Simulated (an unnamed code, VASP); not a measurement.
# Two plane-wave programs on Pd

Contents of INCAR:

```
PREC = Accurate ; ENCUT = 520
EDIFF = 1E-6 ; ISMEAR = 0
SIGMA = 0.15 ; LREAL = False
LASPH = True ; NELM = 60
ALGO = Fast ; ISIF = 2
LWAVE = False ; LCHARG = True
GGA = PE ; LELF = True
LVHAR = True ; NBANDS = 11
```

The input KPOINTS:

```
Automatic mesh
0
Gamma
  20 20 20
```

Contents of POSCAR:

```
Pd
1.0
    0.0364668750      1.9449000000      1.9449000000
    1.9449000000      0.0364668750      1.9449000000
    1.9813668750      1.9813668750      0.0000000000
Pd
1
Direct
    0.0000000000      0.0000000000      0.0000000000
```

Input for the unnamed code:

```yaml
crystal:
  lattice:
    - [0.036466875, 1.9449, 1.9449]
    - [1.9449, 0.036466875, 1.9449]
    - [1.981366875, 1.981366875, 0.0]
  atoms:
    - { symbol: Pd, position: [0.0, 0.0, 0.0] }
basis:
  ecutwfc: 420
kpoints:
  mp_grid: { grid: [20, 20, 20] }
hamiltonian:
  xc: pbe
scf:
  occupations: { method: gaussian, width: 0.15 }
output:
  forces: true
  stress: true
  eigenvalues: true
```

Change from the starting cell: strain +0.0375 x Voigt [0, 0, 0, 0, 0, 1], atoms carried along.

Alike in both runs: task single point; functional PBE; k mesh 20 × 20 × 20; occupations gaussian, width 0.15 eV; no spin polarisation.

|  | VASP | unnamed code |
| --- | --- | --- |
| version | VASP 6.6.1 | unnamed code |
| potentials or method | VASP PAW PBE potentials, release 64 (Pd) | scalar-relativistic, plane waves, PAW |
| plane-wave cutoff (eV) | 520 | 420 |
| valence electrons in the cell | 10 | 18 |

The unnamed code gave:

- gap on the k mesh at the Fermi level (eV): none
- pressure (GPa): 8.0
- traceless stress, the component that is largest in VASP (GPa): -3.11

Estimate VASP's values.

gap on the k mesh at the Fermi level (eV): none; pressure (GPa): 7.7; traceless stress, the component that is largest in VASP (GPa): -3.10.

A gap of «none» marks a metal or a gap that the smearing closes. VASP's potentials hold 10 valence electrons a cell and the unnamed code's 18, so a difference there can come from the potentials and not from the codes.

Run times:

|  | unnamed code | VASP |
| --- | --- | --- |
| wall time | 13 s | not given |
| run on | 1 thread | 1 core |
| processor | Arm Neoverse V1 | Intel Xeon Platinum 8259CL (Skylake/Cascade Lake) |
| launch command | `dft run input.yaml --threads 1 --pin off --max-ram 2560MiB --backend cpu --events-out ev --progress --plain --runs-dir out` | `mpirun -np 1 vasp_std > vasp.out` |

Each run was timed once on a host shared with other jobs, which can slow it. A time includes anything else that the run computed. The unnamed code was a development build.
